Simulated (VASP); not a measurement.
# Al16BO24 (a cell with a defect) in VASP: further runs

Al16BO24 (a cell with a defect) is run at these levels: PBE, LDA; tasks: single point.

All numbers are computed with VASP 6.6.1; they aren't measurements. Logs are shortened: lines on timing, memory, paths and dates and some standing lists are left out, and cuts for length are marked.

## Step 1: The cell of the first run

The cell holds a defect, 41 atoms: a = 5.181 Å, b = 10.361 Å, c = 10.361 Å, α = 55.29°, β = 55.29°, γ = 55.29°.

## Step 2: Single point, PBE

The input, INCAR:

```
SYSTEM = Al16BO24
  ALGO = Normal
  EDIFF = 1E-6
  ENCUT = 520
  GGA = PE
  GGA_COMPAT = .False.
  ISIF = 2
  ISMEAR = -1
  LASPH = .True.
  LCHARG = .False.
  LREAL = Auto
  LWAVE = .False.
  NBANDS = 124
  NELECT = 194.0
  NELM = 120
  PREC = Accurate
  SIGMA = 0.01
```

The input, KPOINTS:

```
Automatic mesh
0
Gamma
  1 1 1
  0.25 0.25 0.25
```

The input, POSCAR:

```
Al16BO24
1.0
    2.4039417600      1.3879164200      4.3742070900
   -4.8078835200      2.7758328500      8.7484141900
    0.0000000000     -5.5516656900      8.7484141900
Al O B
16 24 1
Direct
    0.6405613578      0.3227093983      0.3212318743
    0.8241809839      0.4308124514      0.4457589512
    0.1615181695      0.0702914851      0.0815931935
    0.4265654889      0.1532773390      0.1775813916
    0.7031328323      0.3212580696      0.8133975564
    0.7808499140      0.4680453899      0.9253244832
    0.1539597570      0.0778952501      0.5749109631
    0.3693772290      0.1807199244      0.6724951091
    0.6472968034      0.8175911085      0.3317289300
    0.8524459290      0.9274855242      0.4290959905
    0.1068067622      0.5900422138      0.0836302913
    0.3419484233      0.6776959302      0.1794359590
    0.6322625210      0.8369874729      0.8237087952
    0.8538833787      0.9319010940      0.9236538578
    0.1349801084      0.5817533449      0.5710576485
    0.3279687614      0.6845905871      0.6751918215
    0.4501179935      0.0266997819      0.3812616616
    0.9524483911      0.1222942401      0.2795420720
    0.0693359936      0.3755778781      0.1753253942
    0.7856745382      0.2276125924      0.0272738151
    0.2406997573      0.2841932822      0.4700052813
    0.4814375184      0.4791779471      0.1427330044
    0.4496205209      0.0356673671      0.8751071524
    0.9625674116      0.1255323668      0.7758316556
    0.0637133979      0.3817106405      0.7171755341
    0.7623924733      0.2302882546      0.5186331265
    0.3566547236      0.2469929188      0.9801049467
    0.5393092980      0.4740391762      0.6370534440
    0.4505864948      0.5265237148      0.3738337887
    0.9156667138      0.6237148714      0.2866797436
    0.0546602577      0.8740821317      0.2248836356
    0.7338744974      0.7264544859      0.0274952960
    0.2482877499      0.7792315007      0.4708781451
    0.5726150391      0.9604513474      0.1322859223
    0.4083357623      0.5298858386      0.8810372779
    0.9006188527      0.6563593433      0.7573713467
    0.0551683748      0.8811254562      0.7224358064
    0.7394159610      0.7226416555      0.5279655086
    0.2393346479      0.7815296563      0.9743407624
    0.5579864679      0.9837070619      0.6218677692
    1.1166771807      0.3975164746      0.0084842795
```

Potentials or basis: VASP PAW PBE potentials, release 64 (Al, O, B).

Launch:

```sh
$ cat potpaw_PBE.64/Al/POTCAR potpaw_PBE.64/O/POTCAR potpaw_PBE.64/B/POTCAR > POTCAR
$ mpirun -np 1 vasp_std > vasp.out
```

OUTCAR:

```text
SYSTEM = Al16BO24
   EDIFF = 1E-6
   ENCUT = 520
   GGA = PE
   ISIF = 2
   ISMEAR = -1
   LASPH = .True.
   LREAL = Auto
   NELECT = 194.0
   NELM = 120
   PREC = Accurate

 ion  position               nearest neighbor table
   1  0.641  0.323  0.321-  21 1.85  18 1.87  22 1.88  26 2.01  29 2.01  19 2.03  41 2.72   8 2.80
                            12 2.83   2 2.84   4 3.13  10 3.21   6 3.23   2 3.29
   2  0.824  0.431  0.446-  28 1.80  30 1.84  21 1.86  26 1.92  29 1.97  19 2.60  15 2.75   7 2.83
                             1 2.84  11 2.90   5 3.06   9 3.16   1 3.29
   3  0.162  0.070  0.082-  20 1.83  31 1.88  23 1.89  18 1.93  34 1.98  27 2.05   4 2.74  14 2.78
                            10 2.79   4 3.03   6 3.21  12 3.24   8 3.33
   4  0.427  0.153  0.178-  17 1.77  27 1.86  20 1.86  34 1.93  19 1.97  18 2.19  41 2.36   9 2.68
                             3 2.74   5 2.92   3 3.03   1 3.13   7 3.24  10 3.30
   5  0.703  0.321  0.813-  24 1.81  27 1.82  25 1.84  28 1.87  20 2.05  35 2.06  41 2.46   6 2.66
                             8 2.67   4 2.92  16 2.95   2 3.06  14 3.22
   6  0.781  0.468  0.925-  36 1.87  22 1.90  35 1.90  41 1.96  20 2.07  25 2.17   5 2.66  11 2.70
                            15 2.85  13 3.05   3 3.21   1 3.23  12 3.30
   7  0.154  0.078  0.575-  17 1.85  37 1.87  26 1.90  24 1.96  21 1.96  40 1.97   8 2.70  14 2.80
                            10 2.80   2 2.83   8 3.21   4 3.24  16 3.25
   8  0.369  0.181  0.672-  26 1.87  23 1.88  25 1.89  40 1.94  24 2.01  21 2.05   5 2.67   7 2.70
                            13 2.75   1 2.80   7 3.21  15 3.25   3 3.33
   9  0.647  0.818  0.332-  30 1.83  34 1.84  33 1.84  38 1.90  31 2.01  17 2.04   4 2.68  10 2.71
                            16 2.76  12 2.78   2 3.16  10 3.24  14 3.32
  10  0.852  0.927  0.429-  33 1.85  18 1.86  40 1.87  17 1.95  31 2.01  38 2.04   9 2.71  15 2.76
                             3 2.79   7 2.80   1 3.21  13 3.23   9 3.24   4 3.30
  11  0.107  0.590  0.084-  32 1.82  22 1.86  30 1.90  19 1.94  39 1.95  35 1.97  41 2.49  12 2.64
                             6 2.70  14 2.74   2 2.90  12 3.16  16 3.35
  12  0.342  0.678  0.179-  31 1.85  32 1.87  29 1.88  22 1.94  39 2.00  30 2.08  11 2.64   9 2.78
                             1 2.83  13 2.86  11 3.16  15 3.20   3 3.24   6 3.30
  13  0.632  0.837  0.824-  36 1.82  40 1.86  39 1.90  32 1.97  23 1.97  37 2.02  14 2.68   8 2.75
                            16 2.80  12 2.86   6 3.05  14 3.19  10 3.23
  14  0.854  0.932  0.924-  39 1.85  24 1.87  34 1.88  23 1.95  37 1.96  32 2.05  13 2.68  11 2.74
                             3 2.78   7 2.80  13 3.19   5 3.22   9 3.32
  15  0.135  0.582  0.571-  25 1.84  38 1.85  29 1.91  36 1.94  33 1.97  28 2.05  16 2.66   2 2.75
                            10 2.76   6 2.85  12 3.20   8 3.25  16 3.30
  16  0.328  0.685  0.675-  37 1.86  38 1.90  35 1.91  33 1.95  28 1.97  36 2.00  15 2.66   9 2.76
                            13 2.80   5 2.95   7 3.25  15 3.30  11 3.35
  17  0.450  0.027  0.381-   4 1.77   7 1.85  10 1.95   9 2.04
  18  0.952  0.122  0.280-  10 1.86   1 1.87   3 1.93   4 2.19
  19  0.069  0.376  0.175-  41 1.49  11 1.94   4 1.97   1 2.03   2 2.60
  20  0.786  0.228  0.027-   3 1.83   4 1.86   5 2.05   6 2.07
  21  0.241  0.284  0.470-   1 1.85   2 1.86   7 1.96   8 2.05
  22  0.481  0.479  0.143-  11 1.86   1 1.88   6 1.90  12 1.94
  23  0.450  0.036  0.875-   8 1.88   3 1.89  14 1.95  13 1.97
  24  0.963  0.126  0.776-   5 1.81  14 1.87   7 1.96   8 2.01
  25  0.064  0.382  0.717-   5 1.84  15 1.84   8 1.89   6 2.17
  26  0.762  0.230  0.519-   8 1.87   7 1.90   2 1.92   1 2.01
  27  0.357  0.247  0.980-  41 1.40   5 1.82   4 1.86   3 2.05
  28  0.539  0.474  0.637-   2 1.80   5 1.87  16 1.97  15 2.05
  29  0.451  0.527  0.374-  12 1.88  15 1.91   2 1.97   1 2.01
  30  0.916  0.624  0.287-   9 1.83   2 1.84  11 1.90  12 2.08
  31  0.055  0.874  0.225-  12 1.85   3 1.88  10 2.01   9 2.01
  32  0.734  0.726  0.027-  11 1.82  12 1.87  13 1.97  14 2.05
  33  0.248  0.779  0.471-   9 1.84  10 1.85  16 1.95  15 1.97
  34  0.573  0.960  0.132-   9 1.84  14 1.88   4 1.93   3 1.98
  35  0.408  0.530  0.881-   6 1.90  16 1.91  11 1.97  41 1.98   5 2.06
  36  0.901  0.656  0.757-  13 1.82   6 1.87  15 1.94  16 2.00
  37  0.055  0.881  0.722-  16 1.86   7 1.87  14 1.96  13 2.02
  38  0.739  0.723  0.528-  15 1.85  16 1.90   9 1.90  10 2.04
  39  0.239  0.782  0.974-  14 1.85  13 1.90  11 1.95  12 2.00
  40  0.558  0.984  0.622-  13 1.86  10 1.87   8 1.94   7 1.97
  41  0.117  0.398  0.008-  27 1.40  19 1.49   6 1.96  35 1.98   4 2.36   5 2.46  11 2.49   1 2.72

  LATTYP: Found a base centered monoclinic cell.
 ALAT       =    14.1357249055
 B/A-ratio  =     0.6802457681
 C/A-ratio  =     0.3664920511
 COS(beta)  =    -0.1016821385

  Lattice vectors:

 A1 = (   7.2118252800,  -1.3879164300,  -4.3742071000)
 A2 = (   2.4039417600,   6.9395821100,  -4.3742071000)
 A3 = (   2.4039417600,   1.3879164200,   4.3742070900)

Analysis of symmetry for initial positions (statically):
=====================================================================
 Subroutine PRICEL returns:
 Original cell was already a primitive cell.

[... 137 lines left out ...]

  Cartesian coordinates                     Fractional coordinates (reciprocal lattice)
     0.207991728  0.120084080  0.076204287     1.000000000  0.000000000  0.000000000
    -0.103995864  0.060042040  0.038102144    -0.000000000  1.000000000  0.000000000
    -0.000000000 -0.120084080  0.038102144     0.000000000  0.000000000  1.000000000

  Length of vectors
     0.251967932  0.125983966  0.125983966

  Shift w.r.t. Gamma in fractional coordinates (k-lattice)
     0.250000000  0.250000000  0.250000000

 Subroutine IBZKPT returns following result:
 ===========================================

 Found      1 irreducible k-points:

 Following reciprocal coordinates:
            Coordinates               Weight
  0.250000  0.250000  0.250000      2.000000
   k-points           NKPTS =      1   k-points in BZ     NKDIM =      1   number of bands    NBANDS=    124
   number of dos      NEDOS =    301   number of ions     NIONS =     41
   total plane-waves  NPLWV = 256000
   dimension x,y,z NGX =    40 NGY =   80 NGZ =   80
   dimension x,y,z NGXF=    80 NGYF=  160 NGZF=  160
   ions per type =              16  24   1
   NGX,Y,Z   is equivalent  to a cutoff of  12.84, 12.84, 12.84 a.u.
   NGXF,Y,Z  is equivalent  to a cutoff of  25.67, 25.67, 25.67 a.u.
 SYSTEM =  Al16BO24
   PREC   = accura    normal or accurate (medium, high low for compatibility)
   ISTART =      0    job   : 0-new  1-cont  2-samecut
   ICHARG =      2    charge: 1-file 2-atom 10-const
   ISPIN  =      1    spin polarized calculation?
   LNONCOLLINEAR =      F non collinear calculations
   LSORBIT =      F    spin-orbit coupling
   LASPH  =      T    aspherical Exc in radial PAW
   ENCUT  =  520.0 eV  38.22 Ry    6.18 a.u.   9.63 19.27 19.27*2*pi/ulx,y,z
   NELM   =    120;   NELMIN=  2; NELMDL= -5     # of ELM steps
   EDIFF  = 0.1E-05   stopping-criterion for ELM
   LREAL  =      T    real-space projection
   EDIFFG = 0.1E-04   stopping-criterion for IOM
   NSW    =      0    number of steps for IOM
   IBRION =     -1    ionic relax: 0-MD 1-quasi-New 2-CG
   NFREE  =      0    steps in history (QN), initial steepest desc. (CG)
   ISIF   =      2    stress and relaxation
   ISYM   =      2    0-nonsym 1-usesym 2-fastsym
   POTIM  = 0.5000    time-step for ionic-motion
   TEBEG  =    0.0;   TEEND  =   0.0 temperature during run
   PSTRESS=    0.0 pullay stress
   NELECT =     194.0000    total number of electrons
   NUPDOWN=      -1.0000    fix difference up-down
   EMIN   =  10.00;   EMAX   =-10.00  energy-range for DOS
   EFERMI =   0.00;   METHOD = LEGACY
   ISMEAR =    -1;   SIGMA  =   0.01  broadening in eV -4-tet -1-fermi 0-gaus
   EFERMI_NEDOS =   21; number of points for ismear=-14 and -15
   IALGO  =     38    algorithm
   IMIX   =      4    mixing-type and parameters
     AMIX     =   0.40;   BMIX     =  1.00
     AMIX_MAG =   1.60;   BMIX_MAG =  1.00
  volume/ion in A,a.u.               =       8.54        57.65
  Fermi-wavevector in a.u.,A,eV,Ry     =   1.344444  2.540631 24.592943  1.807530
  Thomas-Fermi vector in A             =   2.472437
   LORBIT       =      0    0 simple, 1 ext, 2 COOP (PROOUT), +10 PAW based schemes
   GGA     = PE    functional components
   LHFCALC =     F    Hartree Fock is set to
   AEXX    =    0.0000 exact exchange contribution
   IVDW    =     0    specifies the selected vdW correction
   LEPSILON=     F    determine dielectric tensor
   LRPA    =     F    only Hartree local field effects (RPA)
 non-spin polarized calculation
  energy-cutoff  :      520.00
  volume of cell :      350.27
 maximum number of plane-waves:      9444
 NGX is ok and might be reduce to    40

 number of electron     194.0000007 magnetization

 Free energy of the ion-electron system (eV)
  ---------------------------------------------------
  ext. energy  EPLUGINS =         0.00000000
  ---------------------------------------------------
  free energy    TOTEN  =      -308.81064539 eV

  energy without entropy =     -308.81064539  energy(sigma->0) =     -308.81064539

 E-fermi :   8.9730     XC(G=0): -11.6057

 val. band max:        8.7204341676   @ k =   0.2500   0.2500   0.2500
 cond. band min:      12.4958469632   @ k =   0.2500   0.2500   0.2500
 fundamental gap:      3.7754127956
 Fermi energy:         8.9729591099

 k-point     1 :       0.2500    0.2500    0.2500
  band No.  band energies     occupation
      1     -13.8895      2.00000
      2     -12.6767      2.00000
      3     -12.3878      2.00000
      4     -12.0365      2.00000
      5     -11.9083      2.00000
      6     -11.8582      2.00000
[... 101 lines left out ...]
    108      15.6517      0.00000
    109      15.7251      0.00000
 [bands above 109 left out]

------------------------ aborting loop because EDIFF is reached ----------------------------------------

  FORCE on cell =-STRESS in cart. coord.  units (eV):
  Direction    XX          YY          ZZ          XY          YZ          ZX
  --------------------------------------------------------------------------------------
  -------------------------------------------------------------------------------------
  Total       17.5440651      4.5642120     -1.8745369      1.1280370     -1.0302305      4.6652514
  in kB       80.2496179     20.8775030     -8.5744592      5.1598384     -4.7124543     21.3396749
  external PRESSURE =      30.8508872 kB  Pullay stress =       0.0000000 kB

 VOLUME and BASIS-vectors are now :
 -----------------------------------------------------------------------------
  energy-cutoff  :      520.00
  volume of cell :      350.27
      direct lattice vectors                 reciprocal lattice vectors
     2.403941760  1.387916420  4.374207090     0.207991728  0.120084080  0.076204287
    -4.807883520  2.775832850  8.748414190    -0.103995864  0.060042040  0.038102144
     0.000000000 -5.551665690  8.748414190    -0.000000000 -0.120084080  0.038102144

 POSITION                                       TOTAL-FORCE (eV/Angst)
 -----------------------------------------------------------------------------------
     -0.01168      0.00146      8.43541        -0.018327     -0.013176      0.020460
     -0.09001     -0.13495     11.27375         0.007589      0.035694      0.006984
      0.05033     -0.03369      2.03526        -0.001696      0.079129     -0.094934
      0.28850      0.03164      4.76037        -0.068203     -0.036185     -0.140759
      0.14572     -2.64806     13.00209        -0.009285     -0.048081     -0.127514
     -0.37319     -2.75412     15.60538         0.259086     -0.029879      0.030891
[... 33 lines left out ...]
     -3.38818      0.05264     16.48698         0.026310      0.012793     -0.042906
     -1.63073      1.21828      4.06223        -0.093627     -0.015775      0.332028
 -----------------------------------------------------------------------------------
    total drift:                                0.015766     -0.013471      0.015661

  FREE ENERGIE OF THE ION-ELECTRON SYSTEM (eV)
  ---------------------------------------------------
  free  energy   TOTEN  =      -308.8106453889 eV

  energy  without entropy=     -308.8106453889  energy(sigma->0) =     -308.81064539
```

It took 2.4 min on 1 thread of Intel Xeon 8481C, shared host; peak memory 0.53 GiB.

Results:

```
Free energy   : -308.8106 eV
Largest force : 0.419 eV/Å
```

Forces on the atoms (eV/Å):
```
Al  -0.018 -0.013  0.020
Al   0.008  0.036  0.007
Al  -0.002  0.079 -0.095
Al  -0.068 -0.036 -0.141
Al  -0.009 -0.048 -0.128
Al   0.259 -0.030  0.031
Al  -0.007 -0.004 -0.039
Al  -0.011 -0.014 -0.023
Al  -0.033  0.007  0.004
Al  -0.003  0.025  0.007
Al  -0.018  0.023  0.146
Al   0.010  0.011  0.098
Al   0.024  0.006 -0.044
Al  -0.026  0.014 -0.018
Al   0.008 -0.026 -0.001
Al   0.020 -0.005 -0.002
O   -0.017  0.040 -0.052
O   -0.033  0.037  0.006
O   -0.110 -0.112  0.325
O   -0.025 -0.013 -0.118
O   -0.011 -0.006 -0.013
O    0.084  0.088  0.105
O    0.048  0.001 -0.106
O    0.009  0.020 -0.048
O   -0.049 -0.055 -0.083
O   -0.005 -0.008  0.004
O    0.038  0.127 -0.397
O   -0.001  0.023 -0.007
O   -0.016 -0.018  0.039
O    0.017  0.022  0.110
O   -0.027  0.007  0.026
O   -0.004  0.002  0.053
O   -0.015  0.001  0.003
O   -0.018  0.009 -0.030
O   -0.037 -0.113  0.013
O    0.097 -0.095  0.022
O    0.028  0.005 -0.032
O   -0.017 -0.016  0.017
O   -0.001  0.034  0.052
O    0.026  0.013 -0.043
B   -0.094 -0.016  0.332
```

Levels at points of the mesh, in eV from the Fermi level:
```csv
k point,band 94,band 95,band 96,band 97,band 98,band 99,band 100,band 101
"(0.25, 0.25, 0.25)",-3.20,-3.11,-3.05,-0.25,3.52,3.96,5.17,5.67
```

Caveat: the k points lie up to 1.22 Å⁻¹ apart, too coarse for converged energies, forces and pressures; the cell carries a net charge on a neutralising background, which shifts energy and pressure; the cell is charged against a uniform background, so pressure and absolute levels hang on convention.

## Step 3: Single point, LDA

The input, INCAR:

```
ALGO = Normal
EDIFF = 1E-6
ENCUT = 520
GGA = CA
GGA_COMPAT = False
ISIF = 2
ISMEAR = -1
LASPH = True
LCHARG = False
LREAL = Auto
LWAVE = False
NBANDS = 124
NELECT = 194.0
NELM = 120
PREC = Accurate
SIGMA = 0.01
```

KPOINTS is that of step 2.

The input, POSCAR:

```
Al16BO24
1.0
    2.4039417600      1.3879164200      4.3742070900
   -4.8078835200      2.7758328500      8.7484141900
    0.0000000000     -5.5516656900      8.7484141900
Al O B
16 24 1
Direct
    0.6341570200      0.3079272600      0.3472659300
    0.8302388400      0.4355097600      0.4365407800
    0.1560781100      0.0714070100      0.0717399300
    0.3679021600      0.1742283000      0.1639343400
    0.6669209000      0.3276520300      0.8221880400
    0.9374681400      0.4205190900      0.8983634900
    0.1531823600      0.0760599800      0.5696312000
    0.3569766800      0.1704600100      0.6818407300
    0.6327444800      0.8299828600      0.3246427300
    0.8514371900      0.9312570500      0.4218613500
    0.1774356300      0.5780668500      0.0670783200
    0.3084169300      0.6787946300      0.2014487200
    0.6479590100      0.8227554300      0.8191619800
    0.8609070200      0.9409529300      0.9163049200
    0.1394388500      0.5875657900      0.5676979500
    0.3537196300      0.6795373200      0.6751435600
    0.4400830100      0.0372712300      0.3678001400
    0.9483940200      0.1282808700      0.2739217900
    0.0334984500      0.3893763700      0.1935654600
    0.7647826800      0.2231799700      0.0244835000
    0.2340309100      0.2801067700      0.4721966100
    0.4981425300      0.4749708400      0.1695121700
    0.4590354100      0.0131188800      0.8788250000
    0.9605196000      0.1286894300      0.7733511100
    0.0764833200      0.3761160000      0.7139651500
    0.7494199000      0.2230668600      0.5287098400
    0.3186905500      0.2500265800      0.9566077000
    0.5563220600      0.4762916800      0.6301538700
    0.4413143900      0.5288865300      0.3850146300
    0.9231845400      0.6305167000      0.2807898000
    0.0485414000      0.8803212600      0.2213373300
    0.7521307700      0.6774064900      0.0382529000
    0.2474433400      0.7872618000      0.4641769000
    0.5666084100      0.9622594600      0.1234686200
    0.4590406000      0.5298338300      0.8728185200
    0.9515865900      0.6436883700      0.7501839200
    0.0561709600      0.8760752700      0.7260978000
    0.7441469600      0.7300351400      0.5214028300
    0.2419202300      0.7780201900      0.9731392500
    0.5576595200      0.9774179800      0.6197643500
    0.8299927500      0.4960613700      0.0674053000
```

Potentials or basis: VASP PAW LDA potentials, release 64 (Al, O, B).

Launch:

```sh
$ cat potpaw_LDA.64/Al/POTCAR potpaw_LDA.64/O/POTCAR potpaw_LDA.64/B/POTCAR > POTCAR
$ mpirun -np 1 vasp_std > vasp.out
```

It took 88 s on 1 thread of Intel Xeon (Emerald Rapids), shared host; peak memory 0.43 GiB.

It converged, with:

| Item | Value |
| --- | --- |
| Free energy | -342.6231 eV |
| Largest force | 0.299 eV/Å |

Forces in eV/Å, atoms in the order of the input:
```
Al  -0.035 -0.022 -0.002
Al  -0.025 -0.032  0.009
Al   0.011  0.017  0.028
Al   0.019 -0.003 -0.029
Al   0.022 -0.004 -0.013
Al   0.054  0.078 -0.098
Al  -0.023  0.010  0.044
Al  -0.010 -0.009 -0.038
Al   0.002 -0.002  0.001
Al   0.013 -0.001 -0.020
Al   0.016 -0.019  0.069
Al   0.004 -0.034 -0.045
Al  -0.011  0.025  0.019
Al  -0.032  0.042  0.011
Al  -0.012 -0.016  0.039
Al   0.000  0.018 -0.035
O    0.114 -0.011 -0.012
O    0.044  0.054  0.007
O   -0.174  0.089 -0.208
O    0.001  0.087 -0.056
O    0.066 -0.086  0.006
O   -0.072  0.134  0.257
O    0.068  0.026  0.014
O    0.058  0.070  0.019
O   -0.044 -0.104  0.027
O   -0.051  0.071 -0.030
O    0.033 -0.091  0.051
O   -0.089  0.009  0.015
O    0.068  0.023  0.006
O    0.060  0.067  0.055
O   -0.045 -0.106  0.018
O    0.159 -0.084 -0.218
O    0.048 -0.071 -0.021
O   -0.120  0.019  0.025
O    0.041 -0.022 -0.060
O    0.075  0.108  0.030
O   -0.045 -0.066  0.005
O   -0.043  0.089  0.002
O    0.055 -0.065 -0.010
O   -0.100 -0.004 -0.005
B   -0.104 -0.188  0.142
```

Levels at points of the mesh, in eV from the Fermi level:
```tsv
k point	band 93	band 94	band 95	band 96	band 97	band 98	band 99	band 100	band 101	band 102
(0.25, 0.25, 0.25)	-3.94	-3.86	-3.71	-3.64	-0.30	2.95	4.08	4.54	4.92	5.20
```

Caveat: the k points lie up to 1.22 Å⁻¹ apart, too coarse for converged energies, forces and pressures; the cell carries a net charge on a neutralising background, which shifts energy and pressure; the cell is charged against a uniform background, so pressure and absolute levels hang on convention.
